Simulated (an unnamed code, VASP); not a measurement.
Two plane-wave programs on LiF

```xyz
6
Lattice="4.5507 0.0000 0.0000 -2.2754 3.9410 0.0000 0.0000 0.0000 2.6838" Properties=species:S:1:pos:R:3 pbc="T T T"
Li    1.4168    2.4539    0.0000
Li    1.7172    0.0000    0.8946
Li   -0.8586    1.4871    1.7892
F    -1.4168    2.4539    0.4473
F     0.8586    1.4871    1.3419
F     2.8335    0.0000    2.2365
```

Alike in both runs: task relaxation of cell and atoms; functional PBE; k mesh 6 × 6 × 6; occupations gaussian, width 0.1 eV; no spin polarisation.

|  | VASP | unnamed code |
| --- | --- | --- |
| version | VASP 6.6.1 | unnamed code |
| potentials or method | VASP PAW PBE potentials, release 64 (Li_sv, F), cutoff 600 eV | scalar-relativistic, plane waves, PAW |
| valence electrons in the cell | 30 | 30 |

```csv
,VASP,unnamed code,unnamed code less VASP
"gap on the k mesh at the Fermi level, each at its own relaxed structure (eV)",7.52,7.57,+0.051
relaxed volume (Å³/atom),10.12,10.10,-0.017
relaxed length of the cell vector where the two differ most in proportion (Å),2.912,2.921,+0.0093
```

Noted on VASP's run: the cutoff is under 1.25 times that of the potentials, so the pressure is a little rough; the volume moved by over 15 %.

How long it took:

- unnamed code: 34 s of wall time on 1 thread of an Arm Neoverse V2, started by `dft run input.yaml --threads 1 --pin off --max-ram 2560MiB --backend cpu --events-out ev --progress --plain --runs-dir out`.

Each run was timed once on a host shared with other jobs, which can slow it. The unnamed code's time covers its whole relaxation, of 9 steps. The unnamed code was a development build.
